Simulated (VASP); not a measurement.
MgO:

```
Mg O
1.0
     3.28822    0.00000    0.00000
    -1.64411    2.84768    0.00000
     0.00000    0.00000    5.03437
Mg O
2 2
Cartesian
  0.0000 1.8985 -0.0495
  1.6441 0.9492 2.4677
  0.0000 1.8985 1.9374
  1.6441 0.9492 4.4546
```

Base run:

- Program: VASP 6.6.1
- Functional: r2SCAN
- Potentials or basis: VASP PAW PBE potentials, release 64 (Mg, O)
- Cutoff: 660 eV
- k mesh: 6 × 6 × 4
- Occupations: methfessel-paxton, width 0.05 eV
- Spin: no spin polarisation

Its results: band gap on the k mesh 4.21 eV; pressure -0.8 GPa.

Problem. The run is repeated on the same cell with these changes: occupations from methfessel-paxton, width 0.05 eV to gaussian, width 0.01 eV; dispersion from none to rVV10. What comes out?

Solution. Band gap on the k mesh 4.14 eV; pressure -1.5 GPa.

Caveats: the structure was generated, so it needn't be the stable form of MgO; the PAW data sets were made with another functional, which shifts forces and pressure a little.

Cost: of two timed runs behind this (inputs of 4 atoms), the shorter needed 64 s of wall time and the longer 85 s, on one MPI rank of Intel Xeon 8259CL. Among them: r2SCAN single point, 64 s. Launch command: `mpirun -np 1 vasp_std > vasp.out`. The hosts were shared, so the times are rough.
